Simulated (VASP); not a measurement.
Crystal: BiTe.

```
Bi Te
1.0
     0.00000    3.23500    3.23500
     3.23500    0.00000    3.23500
     3.23500    3.23500    0.00000
Bi Te
1 1
Direct
  0.00000 0.00000 0.00000
  0.50000 0.50000 0.50000
```

Base run:

* Program: VASP 6.6.1
* Functional: revPBE
* Potentials or basis: VASP PAW PBE potentials, release 64 (Bi_d, Te)
* Cutoff: 500 eV
* k mesh: 7 × 7 × 7
* Occupations: fermi-dirac, width 0.1 eV
* Spin: no spin polarisation

Its results: band gap on the k mesh zero (an odd number of electrons rules out a gap without spin polarisation); pressure 1.8 GPa.

Task: The run is repeated on the same cell with these changes: functional from revPBE to PBEsol. What comes out?

Result: Band gap on the k mesh zero (an odd number of electrons rules out a gap without spin polarisation); pressure -1.6 GPa.

PBEsol binds more tightly than revPBE, so the same cell stands under less pressure.

Caveats: the PAW data sets were made with another functional, which shifts forces and pressure a little; spin-orbit coupling is left out, which moves the levels of the heavy elements; an odd number of electrons without spin polarisation forces a metal; a magnetic or distorted state may lie lower.

Wall times with 2 atoms in the input: PBEsol single point, 14 s; revPBE single point, 28 s. They ran on one MPI rank of Intel Xeon 8481C. Launch command: `mpirun -np 1 vasp_std > vasp.out`. The times give a sense of scale, and aren't a controlled comparison. The hosts were shared with other jobs.
